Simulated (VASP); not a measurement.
Here is a VASP 6.6.1 calculation.

Contents of INCAR:

```
PREC     = Accurate       # precision mode
ENCUT    = 520            # plane-wave cutoff, eV
EDIFF    = 1E-6           # SCF threshold, eV
ISMEAR   = 0              # smearing method
SIGMA    = 0.1            # smearing width, eV
LREAL    = F              # projectors in reciprocal space
LASPH    = T              # aspherical terms in the spheres
NELM     = 150            # most SCF steps
ALGO     = Normal         # electronic algorithm
ISIF     = 2              # what is computed and relaxed
LWAVE    = F              # write WAVECAR
LCHARG   = T              # write CHGCAR
ISPIN    = 2              # spin polarisation
MAGMOM   = 0 0 0 0 0 0 0 0 0 0 0 0 1 1 # initial moments
LORBIT   = 11             # projections on sites
LMAXMIX  = 4              # l up to which the mixer works
GGA      = PE             # functional
LELF     = T              # ELF
LVHAR    = T            
NBANDS   = 37             # bands
```

Contents of KPOINTS:

```
regular mesh
0
Gamma
  6 6 1
```

Contents of POSCAR:

```
MoH6
1.0
    2.8183897679      0.0000000000      0.0000000000
   -1.4091948840      2.4407971368      0.0000000000
    0.0000000000      0.0000000000     20.5385429660
H Mo
12 2
Direct
    0.0000000000      0.0000000000      0.8922211017
    0.0000000000      0.0000000000      0.1077788983
    0.6666666667      0.3333333333      0.6466536399
    0.6666666667      0.3333333333      0.6102738461
    0.3333333333      0.6666666667      0.7765384464
    0.3333333333      0.6666666667      0.7401268549
    0.0000000000      0.0000000000      0.4818110355
    0.0000000000      0.0000000000      0.5181889645
    0.6666666667      0.3333333333      0.2234615536
    0.6666666667      0.3333333333      0.2598731451
    0.3333333333      0.6666666667      0.3533463601
    0.3333333333      0.6666666667      0.3897261539
    0.6666666667      0.3333333333      0.9431885775
    0.3333333333      0.6666666667      0.0568114225
```

Potentials or basis: VASP PAW PBE potentials, release 64 (H, Mo_sv).

The run is started by

```console
$ cat potpaw_PBE.64/H/POTCAR potpaw_PBE.64/Mo_sv/POTCAR > POTCAR
$ mpirun -np 1 vasp_std > vasp.out
```

(1) Estimate the pressure.

(2) What does it give for the net moment?

(3) What does it give for the largest force?

(4) Estimate the band gap on the k mesh.

## Answers

(1) 0.0 GPa.

(2) 0.00 μB per cell.

(3) 0.047 eV/Å.

(4) zero (filled and empty bands overlap).

Caveat: the k points lie up to 0.43 Å⁻¹ apart, too coarse for converged energies and pressures of a metal.

The PBE single point behind this (14 atoms in its input) took 2.4 min of wall time on one MPI rank of Intel Xeon 8481C. The host was shared with other jobs.
